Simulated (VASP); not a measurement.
# MgO in VASP: notebook, part 2 of 2

VASP 6.6.1. Earlier steps stand in the parts before.

**5. Single point, PBE+D3(BJ) (layers slid over each other)**

The input, INCAR:

```
SYSTEM = MgO
ALGO     = Normal         ! electronic algorithm
DIPOL    = 0.5 0.5 0.365
EDIFF    = 1E-6           ! SCF threshold, eV
ENCUT    = 520            ! plane-wave cutoff, eV
GGA      = PE             ! functional
GGA_COMPAT= .FALSE.      
IDIPOL   = 3            
ISIF     = 2              ! what is computed and relaxed
ISMEAR   = 0              ! smearing method
IVDW     = 12             ! dispersion correction
LASPH    = .TRUE.         ! aspherical terms in the spheres
LCHARG   = .FALSE.        ! write CHGCAR
LDIPOL   = .TRUE.       
LREAL    = .FALSE.        ! projectors in reciprocal space
LWAVE    = .FALSE.        ! write WAVECAR
NBANDS   = 16             ! bands
NELM     = 120            ! most SCF steps
NELMDL   = -8           
PREC     = Accurate       ! precision mode
SIGMA    = 0.05           ! smearing width, eV
```

The input, KPOINTS:

```
k-points
0
G
  9 9 1
  0 0 0
```

The input, POSCAR:

```
MgO
1.0
    3.2945171183      0.0000000000      0.0000000000
   -1.6472585592      2.8531355176      0.0000000000
    0.0000000000      0.0000000000     17.5000000000
Mg O
2 2
Direct
    0.3333333333      0.6666666667      0.2571428571
    1.2222222222     -0.2222222222      0.4725714286
    0.6666666667      0.3333333333      0.2571428571
    0.8888888889      0.1111111111      0.4725714286
```

Potentials or basis: VASP PAW PBE potentials, release 64 (Mg, O).

On the command line:

```sh
cat potpaw_PBE.64/Mg/POTCAR potpaw_PBE.64/O/POTCAR > POTCAR
mpirun -np 1 vasp_std > vasp.out
```

OUTCAR:

```text
SYSTEM = MgO
   EDIFF = 1E-6
   ENCUT = 520
   GGA = PE
   ISIF = 2
   ISMEAR = 0
   IVDW = 12
   LASPH = .TRUE.
   LREAL = .FALSE.
   NELM = 120
   NELMDL = -8
   PREC = Accurate
 IVDW          = 12

 ion  position               nearest neighbor table
   1  0.333  0.667  0.257-   3 1.90   3 1.90   3 1.90
   2  0.222  0.778  0.473-   4 1.90   4 1.90   4 1.90
   3  0.667  0.333  0.257-   1 1.90   1 1.90   1 1.90
   4  0.889  0.111  0.473-   2 1.90   2 1.90   2 1.90

  LATTYP: Found a hexagonal cell.
 ALAT       =     3.2945171183
 C/A-ratio  =     5.3118558416

  Lattice vectors:

 A1 = (   3.2945171183,   0.0000000000,   0.0000000000)
 A2 = (  -1.6472585592,   2.8531355176,   0.0000000000)
 A3 = (   0.0000000000,   0.0000000000,  17.5000000000)

Analysis of symmetry for initial positions (statically):
=====================================================================
 Subroutine PRICEL returns:
 Original cell was already a primitive cell.

 Routine SETGRP: Setting up the symmetry group for a
 hexagonal supercell.

 Subroutine GETGRP returns: Found  4 space group operations
 (whereof  2 operations were pure point group operations)
 out of a pool of 24 trial point group operations.

The static configuration has the point symmetry C_1h.
 The point group associated with its full space group is C_2h.

Analysis of symmetry for dynamics (positions and initial velocities):
=====================================================================
 Subroutine PRICEL returns:
 Original cell was already a primitive cell.

 Routine SETGRP: Setting up the symmetry group for a
 hexagonal supercell.

 Subroutine GETGRP returns: Found  4 space group operations
 (whereof  2 operations were pure point group operations)
 out of a pool of 24 trial point group operations.

The dynamic configuration has the point symmetry C_1h.
 The point group associated with its full space group is C_2h.

 Subroutine INISYM returns: Found  4 space group operations
 (whereof  2 operations are pure point group operations),
[... 128 lines left out ...]
   LEPSILON=     F    determine dielectric tensor
   LRPA    =     F    only Hartree local field effects (RPA)
 non-spin polarized calculation
 Gauss-broadening in eV      SIGMA  =   0.05
  energy-cutoff  :      520.00
  volume of cell :      164.49
 maximum number of plane-waves:      4470
 NGX is ok and might be reduce to    28
   NGX = 13   NGY = 13   NGZ = 65

 dipolmoment           0.000000      0.000000     -0.000000 electrons x Angstroem

 number of electron      15.9999997 magnetization

 dipolmoment           0.000000      0.000000      0.000000 electrons x Angstroem

 Free energy of the ion-electron system (eV)
  ---------------------------------------------------
  ext. energy  EPLUGINS =         0.00000000
  ---------------------------------------------------
  free energy    TOTEN  =       -21.96054768 eV

  energy without entropy =      -21.96054768  energy(sigma->0) =      -21.96054768

 E-fermi :  -3.3656     XC(G=0):  -3.7963

 val. band max:       -3.6019306123   @ k =   0.3333   0.3333   0.0000
 cond. band min:      -0.6750602364   @ k =   0.0000   0.0000   0.0000
 fundamental gap:      2.9268703759
 Fermi energy:        -3.3656383566

 k-point     1 :       0.0000    0.0000    0.0000
  band No.  band energies     occupation
      1     -19.0321      2.00000
      2     -19.0007      2.00000
      3      -4.9713      2.00000
      4      -4.3125      2.00000
      5      -3.9999      2.00000
      6      -3.9975      2.00000
[... 433 lines left out ...]
      3      -5.6752      2.00000
      4      -5.6354      2.00000
      5      -4.8414      2.00000
      6      -4.7791      2.00000
[... 8 lines left out ...]
     15       6.3707      0.00000
     16       6.7286      0.00000

 [... further k-points ...]

------------------------ aborting loop because EDIFF is reached ----------------------------------------

 vacuum level on the upper side and lower side of the slab       (xc-potential included)        -0.110        -0.110

 Edisp (eV)   -0.44883

 E8    (eV) :    -0.1822

  FORCE on cell =-STRESS in cart. coord.  units (eV):
  Direction    XX          YY          ZZ          XY          YZ          ZX
  --------------------------------------------------------------------------------------
  -------------------------------------------------------------------------------------
  Total      -0.14691    -0.28145    -0.23597    -0.11652     0.03214    -0.05567
  in kB      -1.43089    -2.74136    -2.29837    -1.13490     0.31308    -0.54227
  external pressure =       -2.16 kB  Pullay stress =        0.00 kB

 VOLUME and BASIS-vectors are now :
 -----------------------------------------------------------------------------
  energy-cutoff  :      520.00
  volume of cell :      164.49
      direct lattice vectors                 reciprocal lattice vectors
     3.294517118  0.000000000  0.000000000     0.303534620  0.175245794  0.000000000
    -1.647258559  2.853135518  0.000000000     0.000000000  0.350491589  0.000000000
     0.000000000  0.000000000 17.500000000     0.000000000  0.000000000  0.057142857

 POSITION                                       TOTAL-FORCE (eV/Angst)
 -----------------------------------------------------------------------------------
     -0.00000      1.90209      4.50000         0.027772     -0.016034      0.061648
     -0.54909      2.21911      8.27000        -0.027772      0.016034     -0.061648
      1.64726      0.95105      4.50000        -0.012974      0.007490     -0.012045
      2.74543      0.31702      8.27000         0.012974     -0.007490      0.012045
 -----------------------------------------------------------------------------------
    total drift:                               -0.000017      0.000010     -0.000031

  FREE ENERGIE OF THE ION-ELECTRON SYSTEM (eV)
  ---------------------------------------------------
  free  energy   TOTEN  =       -22.4093768163 eV

  energy  without entropy=      -22.4093768163  energy(sigma->0) =      -22.40937682

 vacuum level on the upper side and lower side of the slab         1.791         1.791
```

OSZICAR:

```text
N       E                     dE             d eps       ncg     rms          rms(c)
DAV:   1     0.113704850591E+03    0.11370E+03   -0.57543E+03   800   0.743E+02
DAV:   2    -0.116987562373E+02   -0.12540E+03   -0.11312E+03  1240   0.177E+02
DAV:   3    -0.282085071731E+02   -0.16510E+02   -0.16402E+02   920   0.748E+01
DAV:   4    -0.284091550055E+02   -0.20065E+00   -0.20061E+00  1064   0.102E+01
[... 14 lines left out ...]
DAV:  19    -0.219604625526E+02   -0.11147E-03   -0.48077E-05   928   0.431E-02    0.991E-03
DAV:  20    -0.219605293667E+02   -0.66814E-04   -0.11069E-05   912   0.198E-02    0.118E-03
DAV:  21    -0.219605439025E+02   -0.14536E-04   -0.80401E-07   760   0.457E-03    0.333E-04
DAV:  22    -0.219605475653E+02   -0.36628E-05   -0.20886E-07   632   0.179E-03    0.285E-04
DAV:  23    -0.219605476762E+02   -0.11089E-06   -0.31436E-08   768   0.710E-04
   1 F= -.22409377E+02 E0= -.22409377E+02  d E =-.156867E-12
```

It took 3.2 min on 1 thread of Intel Xeon (Emerald Rapids), shared host; peak memory 0.34 GiB.

What came out:

```yaml
Free_energy: -22.4094 eV
Largest_force: 0.069 eV/Å
Band_gap_on_the_k_mesh: 2.93 eV (least direct gap 3.31 eV)
Dispersion_energy_per_atom: -0.112 eV
```

Forces on the atoms (eV/Å):
```
Mg   0.028 -0.016  0.062
Mg  -0.028  0.016 -0.062
O   -0.013  0.007 -0.012
O    0.013 -0.007  0.012
```

Levels at points of the mesh, in eV from the valence-band top:
```csv
k point,band 6,band 7,band 8,band 9,band 10,band 11
"(0.00, 0.00, 0.00)",-0.40,-0.39,-0.38,2.93,4.11,5.12
```

Caveat: the cell differs from its parent crystal (layers slid over each other).

**6. Single point, PBE+D3(BJ) (layers slid over each other)**

The input, INCAR:

```
PREC = Accurate ; ENCUT = 520
EDIFF = 1E-6 ; ISMEAR = 0
SIGMA = 0.05 ; LREAL = False
LASPH = True ; NELM = 120
ALGO = Normal ; ISIF = 2
LWAVE = False ; LCHARG = False
LDIPOL = True ; IDIPOL = 3
DIPOL = 0.5 0.5 0.365 ; GGA = PE
IVDW = 12 ; NBANDS = 16
GGA_COMPAT = False ; NELMDL = -8
```

The input, KPOINTS:

```
regular mesh
0
Gamma
  9 9 1
```

The input, POSCAR:

```
MgO
1.0
    3.2945171183      0.0000000000      0.0000000000
   -1.6472585592      2.8531355176      0.0000000000
    0.0000000000      0.0000000000     17.5000000000
Mg O
2 2
Direct
    0.3333333333      0.6666666667      0.2571428571
    1.1111111111     -0.1111111111      0.4725714286
    0.6666666667      0.3333333333      0.2571428571
    0.7777777778      0.2222222222      0.4725714286
```

Potentials or basis: VASP PAW PBE potentials, release 64 (Mg, O).

On the command line:

```sh
cat potpaw_PBE.64/Mg/POTCAR potpaw_PBE.64/O/POTCAR > POTCAR
mpirun -np 1 vasp_std > vasp.out
```

Run time: 99 s. Hardware: 1 thread of Intel Xeon 8481C, shared host; peak memory 0.34 GiB.

It converged, with:

```
Free energy                : -22.4122 eV
Largest force              : 0.083 eV/Å
Band gap on the k mesh     : 2.86 eV (least direct gap 3.31 eV)
Dispersion energy per atom : -0.112 eV
```

Forces on the atoms (eV/Å):
```
Mg   0.017 -0.010  0.081
Mg  -0.017  0.010 -0.081
O   -0.025  0.014 -0.027
O    0.025 -0.014  0.027
```

Levels at points of the mesh, in eV from the valence-band top:
```csv
k point,band 6,band 7,band 8,band 9,band 10,band 11
"(0.00, 0.00, 0.00)",-0.46,-0.45,-0.45,2.86,4.04,5.05
```

Caveat: the cell differs from its parent crystal (layers slid over each other).

**7. Overview**

```tsv
cell	gap on the mesh (eV)	largest force (eV/Å)
as given, atomic positions A	2.87	0.10
as given, atomic positions B	2.98	0.22
as given, atomic positions C	3.01	0.10
as given, atomic positions D	2.93	0.07
as given, atomic positions E	2.86	0.08
```

Alike in all rows: task single point; level PBE+D3(BJ); potentials or basis VASP PAW PBE potentials, release 64 (Mg, O); no spin polarisation; k mesh 9 × 9 × 1; cutoff (eV) 520; smearing gaussian 0.05 eV.

Total energies depend on the potentials used, so only differences within one code and one set of settings carry meaning.
